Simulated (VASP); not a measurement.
# In in VASP: single point with PBE

Aim: the single point of In with PBE.

Everything below comes from runs of VASP 6.6.1. Logs are shortened: lines on timing, memory, paths and dates and some standing lists are left out, and cuts for length are marked.

## Step 1: The cell of the first run

The cell holds a sublattice, 1 atom: a = 5.502 Å, b = 5.502 Å, c = 5.502 Å, α = 60.00°, β = 60.00°, γ = 60.00°.

## Step 2: Single point, PBE

Input file INCAR:

```
SYSTEM = In
ALGO = Normal
EDIFF = 1E-6
ENCUT = 400
GGA = PE
GGA_COMPAT = .False.
ISIF = 2
ISMEAR = 0
LASPH = .True.
LCHARG = .False.
LREAL = .False.
LWAVE = .False.
NBANDS = 12
NELM = 120
PREC = Accurate
SIGMA = 0.1
```

Input file KPOINTS:

```
k-points
0
Gamma
  8 8 8
  0 0 0
```

Input file POSCAR:

```
In
1.0
    0.0000000000      3.8904590000      3.8904590000
    3.8904590000      0.0000000000      3.8904590000
    3.8904590000      3.8904590000      0.0000000000
In
1
Direct
    0.0000000000      0.0000000000      0.0000000000
```

Potentials or basis: VASP PAW PBE potentials, release 64 (In_d).

Started as:

```
> cat potpaw_PBE.64/In_d/POTCAR > POTCAR
> mpirun -np 1 vasp_std > vasp.out
```

OUTCAR:

```text
SYSTEM = In
   EDIFF = 1E-6
   ENCUT = 400
   GGA = PE
   ISIF = 2
   ISMEAR = 0
   LASPH = .True.
   LREAL = .False.
   NELM = 120
   PREC = Accurate

 ion  position               nearest neighbor table
   1  0.000  0.000  0.000-

  LATTYP: Found a face centered cubic cell.
 ALAT       =     7.7809180000

  Lattice vectors:

 A1 = (   0.0000000000,   3.8904590000,   3.8904590000)
 A2 = (   3.8904590000,   0.0000000000,   3.8904590000)
 A3 = (   3.8904590000,   3.8904590000,   0.0000000000)

Analysis of symmetry for initial positions (statically):
=====================================================================
 Subroutine PRICEL returns:
 Original cell was already a primitive cell.

 Routine SETGRP: Setting up the symmetry group for a
 face centered cubic supercell.

 Subroutine GETGRP returns: Found 48 space group operations
 (whereof 48 operations were pure point group operations)
 out of a pool of 48 trial point group operations.

The static configuration has the point symmetry O_h .

Analysis of symmetry for dynamics (positions and initial velocities):
=====================================================================
 Subroutine PRICEL returns:
 Original cell was already a primitive cell.

 Routine SETGRP: Setting up the symmetry group for a
 face centered cubic supercell.

 Subroutine GETGRP returns: Found 48 space group operations
 (whereof 48 operations were pure point group operations)
 out of a pool of 48 trial point group operations.

The dynamic configuration has the point symmetry O_h .

 Subroutine INISYM returns: Found 48 space group operations
 (whereof 48 operations are pure point group operations),
 and found     1 'primitive' translations

----------------------------------------------------------------------------------------

                                     Primitive cell

  volume of cell :     117.7694

  direct lattice vectors                    reciprocal lattice vectors
     0.000000000  3.890459000  3.890459000    -0.128519540  0.128519540  0.128519540
     3.890459000  0.000000000  3.890459000     0.128519540 -0.128519540  0.128519540
     3.890459000  3.890459000  0.000000000     0.128519540  0.128519540 -0.128519540

  length of vectors
     5.501939882  5.501939882  5.501939882     0.222602373  0.222602373  0.222602373

  position of ions in fractional coordinates (direct lattice)
     0.000000000  0.000000000  0.000000000

  ion indices of the primitive-cell ions
   primitive index   ion index
                 1           1

----------------------------------------------------------------------------------------

 KPOINTS: k-points

Automatic generation of k-mesh.
 Grid dimensions read from file:
 generate k-points for:    8    8    8

 Generating k-lattice:

  Cartesian coordinates                     Fractional coordinates (reciprocal lattice)
    -0.016064942  0.016064942  0.016064942     0.125000000  0.000000000  0.000000000
     0.016064942 -0.016064942  0.016064942     0.000000000  0.125000000  0.000000000
     0.016064942  0.016064942 -0.016064942     0.000000000  0.000000000  0.125000000

  Length of vectors
     0.027825297  0.027825297  0.027825297

  Shift w.r.t. Gamma in fractional coordinates (k-lattice)
     0.000000000  0.000000000  0.000000000

 Subroutine IBZKPT returns following result:
 ===========================================

 Found     29 irreducible k-points:

 Following reciprocal coordinates:
            Coordinates               Weight
  0.000000  0.000000  0.000000      1.000000
  0.125000  0.000000  0.000000      8.000000
  0.250000  0.000000  0.000000      8.000000
  0.375000  0.000000  0.000000      8.000000
  0.500000  0.000000  0.000000      4.000000
  0.125000  0.125000  0.000000      6.000000
[... 16 lines left out ...]
  0.500000  0.250000  0.125000     48.000000
 -0.375000  0.250000  0.125000     24.000000
 [... further k-points ...]
   k-points           NKPTS =     29   k-points in BZ     NKDIM =     29   number of bands    NBANDS=     12
   number of dos      NEDOS =    301   number of ions     NIONS =      1
   total plane-waves  NPLWV =  46656
   dimension x,y,z NGX =    36 NGY =   36 NGZ =   36
   dimension x,y,z NGXF=    72 NGYF=   72 NGZF=   72
   ions per type =               1
   NGX,Y,Z   is equivalent  to a cutoff of  10.88, 10.88, 10.88 a.u.
   NGXF,Y,Z  is equivalent  to a cutoff of  21.76, 21.76, 21.76 a.u.
 SYSTEM =  In
   PREC   = accura    normal or accurate (medium, high low for compatibility)
   ISTART =      0    job   : 0-new  1-cont  2-samecut
   ICHARG =      2    charge: 1-file 2-atom 10-const
   ISPIN  =      1    spin polarized calculation?
   LNONCOLLINEAR =      F non collinear calculations
   LSORBIT =      F    spin-orbit coupling
   LASPH  =      T    aspherical Exc in radial PAW
   ENCUT  =  400.0 eV  29.40 Ry    5.42 a.u.   8.97  8.97  8.97*2*pi/ulx,y,z
   NELM   =    120;   NELMIN=  2; NELMDL= -5     # of ELM steps
   EDIFF  = 0.1E-05   stopping-criterion for ELM
   LREAL  =      F    real-space projection
   EDIFFG = 0.1E-04   stopping-criterion for IOM
   NSW    =      0    number of steps for IOM
   IBRION =     -1    ionic relax: 0-MD 1-quasi-New 2-CG
   NFREE  =      0    steps in history (QN), initial steepest desc. (CG)
   ISIF   =      2    stress and relaxation
   ISYM   =      2    0-nonsym 1-usesym 2-fastsym
   POTIM  = 0.5000    time-step for ionic-motion
   TEBEG  =    0.0;   TEEND  =   0.0 temperature during run
   PSTRESS=    0.0 pullay stress
   NELECT =      13.0000    total number of electrons
   NUPDOWN=      -1.0000    fix difference up-down
   EMIN   =  10.00;   EMAX   =-10.00  energy-range for DOS
   EFERMI =   0.00;   METHOD = LEGACY
   ISMEAR =     0;   SIGMA  =   0.10  broadening in eV -4-tet -1-fermi 0-gaus
   EFERMI_NEDOS =   21; number of points for ismear=-14 and -15
   IALGO  =     38    algorithm
   IMIX   =      4    mixing-type and parameters
     AMIX     =   0.40;   BMIX     =  1.00
     AMIX_MAG =   1.60;   BMIX_MAG =  1.00
  volume/ion in A,a.u.               =     117.77       794.75
  Fermi-wavevector in a.u.,A,eV,Ry     =   0.785317  1.484034  8.391027  0.616723
  Thomas-Fermi vector in A             =   1.889629
   LORBIT       =      0    0 simple, 1 ext, 2 COOP (PROOUT), +10 PAW based schemes
   GGA     = PE    functional components
   LHFCALC =     F    Hartree Fock is set to
   AEXX    =    0.0000 exact exchange contribution
   IVDW    =     0    specifies the selected vdW correction
   LEPSILON=     F    determine dielectric tensor
   LRPA    =     F    only Hartree local field effects (RPA)
 non-spin polarized calculation
 Gauss-broadening in eV      SIGMA  =   0.10
  energy-cutoff  :      400.00
  volume of cell :      117.77
 maximum number of plane-waves:      2164
   NGX = 17   NGY = 17   NGZ = 17

 number of electron      13.0000014 magnetization

 Free energy of the ion-electron system (eV)
  ---------------------------------------------------
  ext. energy  EPLUGINS =         0.00000000
  ---------------------------------------------------
  free energy    TOTEN  =        -0.89522570 eV

  energy without entropy =       -0.87262251  energy(sigma->0) =       -0.88392410

 E-fermi :  -0.5702     XC(G=0):  -4.8572

 val. band max:       -0.5775340396   @ k =   0.5000   0.3750   0.1250
 cond. band min:      -0.5648639162   @ k =   0.3750   0.1250   0.0000
 fundamental gap:      0.0126701233
 Fermi energy:        -0.5702194816

 k-point     1 :       0.0000    0.0000    0.0000
  band No.  band energies     occupation
      1     -16.0798      2.00000
      2     -16.0798      2.00000
      3     -16.0798      2.00000
      4     -16.0790      2.00000
      5     -16.0790      2.00000
      6      -5.9348      2.00000
      7       1.3305      0.00000
      8       1.3305      0.00000
      9       1.3305      0.00000
     10       2.4359      0.00000
     11       5.5698      0.00000
     12       5.5698      0.00000

 k-point     2 :       0.1250    0.0000    0.0000
  band No.  band energies     occupation
      1     -16.0797      2.00000
      2     -16.0797      2.00000
      3     -16.0797      2.00000
      4     -16.0790      2.00000
      5     -16.0790      2.00000
      6      -5.8851      2.00000
      7       0.7056      0.00000
      8       1.2847      0.00000
      9       1.2847      0.00000
     10       2.9924      0.00000
     11       5.1157      0.00000
     12       5.6927      0.00000

 k-point     3 :       0.2500    0.0000    0.0000
  band No.  band energies     occupation
      1     -16.0796      2.00000
      2     -16.0796      2.00000
      3     -16.0795      2.00000
      4     -16.0787      2.00000
      5     -16.0787      2.00000
      6      -5.7558      2.00000
      7      -0.1478      0.00000
      8       1.1834      0.00000
      9       1.1834      0.00000
     10       3.3953      0.00000
     11       5.2237      0.00000
     12       5.6409      0.00000
[... 286 lines left out ...]
 k-point    23 :       0.5000    0.2500    0.1250
  band No.  band energies     occupation
      1     -16.0796      2.00000
      2     -16.0794      2.00000
      3     -16.0790      2.00000
      4     -16.0784      2.00000
      5     -16.0781      2.00000
      6      -5.5342      2.00000
      7      -0.6197      1.51629
      8       0.3232      0.00000
      9       0.8553      0.00000
     10       4.1120      0.00000
     11       4.4550      0.00000
     12       5.2156      0.00000

 k-point    24 :      -0.3750    0.2500    0.1250
  band No.  band energies     occupation
      1     -16.0796      2.00000
      2     -16.0793      2.00000
      3     -16.0788      2.00000
      4     -16.0784      2.00000
      5     -16.0780      2.00000
      6      -5.4802      2.00000
      7      -0.7659      1.99435
      8       0.2408      0.00000
      9       0.7778      0.00000
     10       4.1625      0.00000
     11       4.2372      0.00000
     12       5.9857      0.00000

 [... further k-points ...]

------------------------ aborting loop because EDIFF is reached ----------------------------------------

  FORCE on cell =-STRESS in cart. coord.  units (eV):
  Direction    XX          YY          ZZ          XY          YZ          ZX
  --------------------------------------------------------------------------------------
  -------------------------------------------------------------------------------------
  Total       -0.9962455     -0.9962455     -0.9962455     -0.0000000     -0.0000000     -0.0000000
  in kB      -13.5532801    -13.5532801    -13.5532801     -0.0000000     -0.0000000     -0.0000000
  external PRESSURE =     -13.5532801 kB  Pullay stress =       0.0000000 kB

 VOLUME and BASIS-vectors are now :
 -----------------------------------------------------------------------------
  energy-cutoff  :      400.00
  volume of cell :      117.77
      direct lattice vectors                 reciprocal lattice vectors
     0.000000000  3.890459000  3.890459000    -0.128519540  0.128519540  0.128519540
     3.890459000  0.000000000  3.890459000     0.128519540 -0.128519540  0.128519540
     3.890459000  3.890459000  0.000000000     0.128519540  0.128519540 -0.128519540

 POSITION                                       TOTAL-FORCE (eV/Angst)
 -----------------------------------------------------------------------------------
      0.00000      0.00000      0.00000        -0.000000      0.000000      0.000000
 -----------------------------------------------------------------------------------
    total drift:                               -0.000000     -0.000000      0.000000

  FREE ENERGIE OF THE ION-ELECTRON SYSTEM (eV)
  ---------------------------------------------------
  free  energy   TOTEN  =        -0.8952256975 eV

  energy  without entropy=       -0.8726225113  energy(sigma->0) =       -0.88392410
```

Run time: 27 s. Hardware: 1 thread of Intel Xeon Platinum 8259CL at 2.50GHz (Skylake/Cascade Lake), shared host; peak memory 0.2 GiB.

Results:

| Quantity | Value |
| --- | --- |
| Free energy | -0.8952 eV |
| Pressure | -1.4 GPa |
| Band gap on the k mesh | zero (an odd number of electrons rules out a gap without spin polarisation) |

Caveat: spin-orbit coupling is left out, which moves the levels of the heavy elements.
